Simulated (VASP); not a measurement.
# W16Cl in VASP: single point with PBE

Aim: the single point of W16Cl with PBE.

Everything below comes from runs of VASP 6.6.1. Logs are shortened: lines on timing, memory, paths and dates and some standing lists are left out, and cuts for length are marked.

**1. The cell of the first run**

The cell holds a slab with vacuum, 17 atoms: a = 6.367 Å, b = 6.367 Å, c = 20.143 Å, α = 90.00°, β = 90.00°, γ = 90.00°.

**2. Single point, PBE**

Input file INCAR:

```
SYSTEM = W16Cl
ALGO = Normal
DIPOL = 0.5 0.5 0.329
EDIFF = 1E-6
ENCUT = 520
GGA = PE
IDIPOL = 3
ISIF = 2
ISMEAR = 0
LASPH = .TRUE.
LCHARG = .FALSE.
LDIPOL = .TRUE.
LREAL = Auto
LWAVE = .FALSE.
NBANDS = 130
NELM = 60
PREC = Accurate
SIGMA = 0.1
```

Input file KPOINTS:

```
k-points
0
G
  4 4 1
  0 0 0
```

Input file POSCAR:

```
W16Cl
1.0
    6.3673983380      0.0000000000      0.0000000000
    0.0000000000      6.3673983380      0.0000000000
    0.0000000000      0.0000000000     20.1425770443
W Cl
16 1
Direct
    0.2500000000      0.2500000000      0.1985843217
    0.2500000000      0.7500000000      0.1985843217
    0.7500000000      0.2500000000      0.1985843217
    0.7500000000      0.7500000000      0.1985843217
    0.0000000000      0.0000000000      0.2776134142
    0.0000000000      0.5000000000      0.2776134142
    0.5000000000      0.0000000000      0.2776134142
    0.5000000000      0.5000000000      0.2776134142
    0.2500000000      0.2500000000      0.3599451664
    0.2500000000      0.7500000000      0.3599451664
    0.7500000000      0.2500000000      0.3599451664
    0.7500000000      0.7500000000      0.3599451664
    0.0000000000      0.0000000000      0.4290700751
    0.0000000000      0.5000000000      0.4290700751
    0.5000000000      0.0000000000      0.4290700751
    0.5000000000      0.5000000000      0.4290700751
    0.0000000000      0.2500000000      0.5269944160
```

Potentials or basis: VASP PAW PBE potentials, release 64 (W_sv, Cl).

Launch:

```sh
> cat potpaw_PBE.64/W_sv/POTCAR potpaw_PBE.64/Cl/POTCAR > POTCAR
> mpirun -np 1 vasp_std > vasp.out
```

OUTCAR:

```text
SYSTEM = W16Cl
   EDIFF = 1E-6
   ENCUT = 520
   GGA = PE
   ISIF = 2
   ISMEAR = 0
   LASPH = .TRUE.
   LREAL = Auto
   NELM = 60
   PREC = Accurate

 ion  position               nearest neighbor table
   1  0.250  0.250  0.199-   5 2.76   6 2.76   7 2.76   8 2.76   2 3.18   3 3.18   2 3.18   3 3.18
                             9 3.25
   2  0.250  0.750  0.199-   5 2.76   6 2.76   7 2.76   8 2.76   1 3.18   4 3.18   1 3.18   4 3.18
                            10 3.25
   3  0.750  0.250  0.199-   5 2.76   6 2.76   7 2.76   8 2.76   1 3.18   4 3.18   4 3.18   1 3.18
                            11 3.25
   4  0.750  0.750  0.199-   5 2.76   6 2.76   7 2.76   8 2.76   2 3.18   3 3.18   3 3.18   2 3.18
                            12 3.25
   5  0.000  0.000  0.278-   1 2.76   2 2.76   3 2.76   4 2.76   9 2.80  10 2.80  11 2.80  12 2.80
                            13 3.05   7 3.18   6 3.18   6 3.18   7 3.18
   6  0.000  0.500  0.278-   1 2.76   2 2.76   3 2.76   4 2.76   9 2.80  10 2.80  11 2.80  12 2.80
                            14 3.05   8 3.18   5 3.18   5 3.18   8 3.18
   7  0.500  0.000  0.278-   1 2.76   2 2.76   3 2.76   4 2.76   9 2.80  10 2.80  11 2.80  12 2.80
                            15 3.05   8 3.18   5 3.18   8 3.18   5 3.18
   8  0.500  0.500  0.278-   1 2.76   2 2.76   3 2.76   4 2.76   9 2.80  10 2.80  11 2.80  12 2.80
                            16 3.05   7 3.18   6 3.18   7 3.18   6 3.18
   9  0.250  0.250  0.360-  13 2.65  14 2.65  15 2.65  16 2.65   5 2.80   6 2.80   7 2.80   8 2.80
                            10 3.18  11 3.18  10 3.18  11 3.18   1 3.25
  10  0.250  0.750  0.360-  13 2.65  14 2.65  15 2.65  16 2.65   5 2.80   6 2.80   7 2.80   8 2.80
                             9 3.18  12 3.18   9 3.18  12 3.18   2 3.25
  11  0.750  0.250  0.360-  13 2.65  14 2.65  15 2.65  16 2.65   5 2.80   6 2.80   7 2.80   8 2.80
                             9 3.18  12 3.18  12 3.18   9 3.18   3 3.25
  12  0.750  0.750  0.360-  13 2.65  14 2.65  15 2.65  16 2.65   5 2.80   6 2.80   7 2.80   8 2.80
                            10 3.18  11 3.18  11 3.18  10 3.18   4 3.25
  13  0.000  0.000  0.429-  17 2.53  10 2.65  11 2.65  12 2.65   9 2.65   5 3.05  15 3.18  14 3.18
                            14 3.18  15 3.18
  14  0.000  0.500  0.429-  17 2.53  10 2.65  11 2.65  12 2.65   9 2.65   6 3.05  16 3.18  13 3.18
                            13 3.18  16 3.18
  15  0.500  0.000  0.429-   9 2.65  10 2.65  11 2.65  12 2.65   7 3.05  13 3.18  16 3.18  16 3.18
                            13 3.18
  16  0.500  0.500  0.429-   9 2.65  10 2.65  11 2.65  12 2.65   8 3.05  14 3.18  15 3.18  15 3.18
                            14 3.18
  17  0.000  0.250  0.527-  13 2.53  14 2.53

  LATTYP: Found a simple tetragonal cell.
 ALAT       =     6.3673983380
 C/A-ratio  =     3.1633920127

  Lattice vectors:

 A1 = (   6.3673983380,   0.0000000000,   0.0000000000)
 A2 = (   0.0000000000,   6.3673983380,   0.0000000000)
 A3 = (   0.0000000000,   0.0000000000,  20.1425770443)

Analysis of symmetry for initial positions (statically):
=====================================================================
 Subroutine PRICEL returns:
 Original cell was already a primitive cell.

 Routine SETGRP: Setting up the symmetry group for a
 simple tetragonal supercell.

 Subroutine GETGRP returns: Found  4 space group operations
 (whereof  2 operations were pure point group operations)
 out of a pool of 16 trial point group operations.

The static configuration has the point symmetry C_1h.
 The point group associated with its full space group is C_2v.

Analysis of symmetry for dynamics (positions and initial velocities):
=====================================================================
 Subroutine PRICEL returns:
 Original cell was already a primitive cell.

 Routine SETGRP: Setting up the symmetry group for a
 simple tetragonal supercell.

 Subroutine GETGRP returns: Found  4 space group operations
 (whereof  2 operations were pure point group operations)
 out of a pool of 16 trial point group operations.

The dynamic configuration has the point symmetry C_1h.
 The point group associated with its full space group is C_2v.

 Subroutine INISYM returns: Found  4 space group operations
 (whereof  2 operations are pure point group operations),
 and found     1 'primitive' translations

----------------------------------------------------------------------------------------

                                     Primitive cell

  volume of cell :     816.6558

  direct lattice vectors                    reciprocal lattice vectors
     6.367398338  0.000000000  0.000000000     0.157050014  0.000000000  0.000000000
     0.000000000  6.367398338  0.000000000     0.000000000  0.157050014  0.000000000
     0.000000000  0.000000000 20.142577044     0.000000000  0.000000000  0.049646080

  length of vectors
     6.367398338  6.367398338 20.142577044     0.157050014  0.157050014  0.049646080

  position of ions in fractional coordinates (direct lattice)
     0.250000000  0.250000000  0.198584322
     0.250000000  0.750000000  0.198584322
     0.750000000  0.250000000  0.198584322
     0.750000000  0.750000000  0.198584322
     0.000000000  0.000000000  0.277613414
     0.000000000  0.500000000  0.277613414
[... 9 lines left out ...]
     0.500000000  0.500000000  0.429070075
     0.000000000  0.250000000  0.526994416

  ion indices of the primitive-cell ions
   primitive index   ion index
                 1           1
                 2           2
                 3           3
                 4           4
                 5           5
                 6           6
[... 9 lines left out ...]
                16          16
                17          17

----------------------------------------------------------------------------------------

 KPOINTS: k-points

Automatic generation of k-mesh.
 Grid dimensions read from file:
 generate k-points for:    4    4    1

 Generating k-lattice:

  Cartesian coordinates                     Fractional coordinates (reciprocal lattice)
     0.039262504  0.000000000  0.000000000     0.250000000  0.000000000  0.000000000
     0.000000000  0.039262504  0.000000000     0.000000000  0.250000000  0.000000000
     0.000000000  0.000000000  0.049646080     0.000000000  0.000000000  1.000000000

  Length of vectors
     0.039262504  0.039262504  0.049646080

  Shift w.r.t. Gamma in fractional coordinates (k-lattice)
     0.000000000  0.000000000  0.000000000

 Subroutine IBZKPT returns following result:
 ===========================================

 Found      9 irreducible k-points:

 Following reciprocal coordinates:
            Coordinates               Weight
  0.000000  0.000000  0.000000      1.000000
  0.250000  0.000000  0.000000      2.000000
  0.000000  0.250000  0.000000      2.000000
  0.500000  0.000000  0.000000      1.000000
  0.000000  0.500000  0.000000      1.000000
  0.250000  0.250000  0.000000      4.000000
  0.500000  0.250000  0.000000      2.000000
 -0.250000  0.500000  0.000000      2.000000
  0.500000  0.500000  0.000000      1.000000
   k-points           NKPTS =      9   k-points in BZ     NKDIM =      9   number of bands    NBANDS=    130
   number of dos      NEDOS =    301   number of ions     NIONS =     17
   total plane-waves  NPLWV = 345600
   dimension x,y,z NGX =    48 NGY =   48 NGZ =  150
   dimension x,y,z NGXF=    96 NGYF=   96 NGZF=  300
   ions per type =              16   1
   NGX,Y,Z   is equivalent  to a cutoff of  12.53, 12.53, 12.38 a.u.
   NGXF,Y,Z  is equivalent  to a cutoff of  25.06, 25.06, 24.76 a.u.
 SYSTEM =  W16Cl
   PREC   = accura    normal or accurate (medium, high low for compatibility)
   ISTART =      0    job   : 0-new  1-cont  2-samecut
   ICHARG =      2    charge: 1-file 2-atom 10-const
   ISPIN  =      1    spin polarized calculation?
   LNONCOLLINEAR =      F non collinear calculations
   LSORBIT =      F    spin-orbit coupling
   LASPH  =      T    aspherical Exc in radial PAW
   ENCUT  =  520.0 eV  38.22 Ry    6.18 a.u.  11.84 11.84 37.45*2*pi/ulx,y,z
   NELM   =     60;   NELMIN=  2; NELMDL= -5     # of ELM steps
   EDIFF  = 0.1E-05   stopping-criterion for ELM
   LREAL  =      T    real-space projection
   EDIFFG = 0.1E-04   stopping-criterion for IOM
   NSW    =      0    number of steps for IOM
   IBRION =     -1    ionic relax: 0-MD 1-quasi-New 2-CG
   NFREE  =      0    steps in history (QN), initial steepest desc. (CG)
   ISIF   =      2    stress and relaxation
   ISYM   =      2    0-nonsym 1-usesym 2-fastsym
   POTIM  = 0.5000    time-step for ionic-motion
   TEBEG  =    0.0;   TEEND  =   0.0 temperature during run
   PSTRESS=    0.0 pullay stress
   NELECT =     231.0000    total number of electrons
   NUPDOWN=      -1.0000    fix difference up-down
   EMIN   =  10.00;   EMAX   =-10.00  energy-range for DOS
   EFERMI =   0.00;   METHOD = LEGACY
   ISMEAR =     0;   SIGMA  =   0.10  broadening in eV -4-tet -1-fermi 0-gaus
   EFERMI_NEDOS =   21; number of points for ismear=-14 and -15
   IALGO  =     38    algorithm
   IMIX   =      4    mixing-type and parameters
     AMIX     =   0.40;   BMIX     =  1.00
     AMIX_MAG =   1.60;   BMIX_MAG =  1.00
  volume/ion in A,a.u.               =      48.04       324.18
  Fermi-wavevector in a.u.,A,eV,Ry     =   1.074647  2.030788 15.712906  1.154866
  Thomas-Fermi vector in A             =   2.210481
   LORBIT       =      0    0 simple, 1 ext, 2 COOP (PROOUT), +10 PAW based schemes
   GGA     = PE    functional components
   LHFCALC =     F    Hartree Fock is set to
   AEXX    =    0.0000 exact exchange contribution
   IVDW    =     0    specifies the selected vdW correction
   LEPSILON=     F    determine dielectric tensor
   LRPA    =     F    only Hartree local field effects (RPA)
 non-spin polarized calculation
 Gauss-broadening in eV      SIGMA  =   0.10
  energy-cutoff  :      520.00
  volume of cell :      816.66
 maximum number of plane-waves:     22040
   NGX = 23   NGY = 23   NGZ = 75

 dipolmoment           0.000000      0.000000     -0.003306 electrons x Angstroem

 number of electron     230.9999963 magnetization

 dipolmoment           0.000000      0.000000      0.048784 electrons x Angstroem

 Free energy of the ion-electron system (eV)
  ---------------------------------------------------
  ext. energy  EPLUGINS =         0.00000000
  ---------------------------------------------------
  free energy    TOTEN  =      -190.81152776 eV

  energy without entropy =     -190.67401743  energy(sigma->0) =     -190.74277259

 E-fermi :   0.8600     XC(G=0):  -5.6357

 val. band max:        0.8585146052   @ k =   0.5000   0.5000   0.0000
 cond. band min:       0.8643502535   @ k =   0.0000   0.2500   0.0000
 fundamental gap:      0.0058356483
 Fermi energy:         0.8600223262

 k-point     1 :       0.0000    0.0000    0.0000
  band No.  band energies     occupation
      1     -73.0229      2.00000
      2     -72.9601      2.00000
      3     -72.9601      2.00000
      4     -72.9516      2.00000
      5     -72.9511      2.00000
      6     -72.9479      2.00000
[... 119 lines left out ...]
    126       2.4943      0.00000
    127       2.5339      0.00000

 k-point     2 :       0.2500    0.0000    0.0000
  band No.  band energies     occupation
      1     -73.0164      2.00000
      2     -72.9734      2.00000
      3     -72.9598      2.00000
      4     -72.9562      2.00000
      5     -72.9473      2.00000
      6     -72.9431      2.00000
[... 1029 lines left out ...]
    126       2.1586      0.00000
    127       2.2094      0.00000
 [bands above 127 left out]

------------------------ aborting loop because EDIFF is reached ----------------------------------------

 vacuum level on the upper side and lower side of the slab       (xc-potential included)        -0.025        -0.245

  FORCE on cell =-STRESS in cart. coord.  units (eV):
  Direction    XX          YY          ZZ          XY          YZ          ZX
  --------------------------------------------------------------------------------------
  -------------------------------------------------------------------------------------
  Total      -21.0774090    -25.3286892    -10.4358013      0.0000000      0.0000000      0.0000000
  in kB      -41.3512585    -49.6917422    -20.4737459      0.0000000      0.0000000      0.0000000
  external PRESSURE =     -37.1722489 kB  Pullay stress =       0.0000000 kB

 VOLUME and BASIS-vectors are now :
 -----------------------------------------------------------------------------
  energy-cutoff  :      520.00
  volume of cell :      816.66
      direct lattice vectors                 reciprocal lattice vectors
     6.367398338  0.000000000  0.000000000     0.157050014  0.000000000  0.000000000
     0.000000000  6.367398338  0.000000000     0.000000000  0.157050014  0.000000000
     0.000000000  0.000000000 20.142577044     0.000000000  0.000000000  0.049646080

 POSITION                                       TOTAL-FORCE (eV/Angst)
 -----------------------------------------------------------------------------------
      1.59185      1.59185      4.00000         0.050038     -0.000000      2.030259
      1.59185      4.77555      4.00000         0.019113     -0.000000      2.051852
      4.77555      1.59185      4.00000        -0.050038     -0.000000      2.030259
      4.77555      4.77555      4.00000        -0.019113     -0.000000      2.051852
      0.00000      0.00000      5.59185         0.000000     -0.088989     -2.001072
      0.00000      3.18370      5.59185         0.000000      0.088989     -2.001072
[... 9 lines left out ...]
      3.18370      3.18370      8.64258         0.000000      0.058708     -0.068733
      0.00000      1.59185     10.61503         0.000000     -0.000000      0.016848
 -----------------------------------------------------------------------------------
    total drift:                                0.000000     -0.000000      0.008739

  FREE ENERGIE OF THE ION-ELECTRON SYSTEM (eV)
  ---------------------------------------------------
  free  energy   TOTEN  =      -190.8115277591 eV

  energy  without entropy=     -190.6740174276  energy(sigma->0) =     -190.74277259

 vacuum level on the upper side and lower side of the slab         5.133         4.903
```

It took 39 min on 1 thread of AMD EPYC 9R45 (Zen 5), shared host; peak memory 1 GiB.

Results:

- Free energy: -190.8115 eV
- Largest force: 2.194 eV/Å
- Band gap on the k mesh: zero (an odd number of electrons rules out a gap without spin polarisation)

Forces on the atoms (eV/Å):
```
W    0.050  0.000  2.030
W    0.019  0.000  2.052
W   -0.050  0.000  2.030
W   -0.019  0.000  2.052
W    0.000 -0.089 -2.001
W    0.000  0.089 -2.001
W    0.000 -0.023 -2.194
W    0.000  0.023 -2.194
W    0.303  0.000 -0.543
W    0.444  0.000 -0.195
W   -0.303  0.000 -0.543
W   -0.444  0.000 -0.195
W    0.000  0.073  0.911
W    0.000 -0.073  0.911
W    0.000 -0.059 -0.069
W    0.000  0.059 -0.069
Cl   0.000  0.000  0.017
```

Caveat: spin-orbit coupling is left out, which moves the levels of the heavy elements.
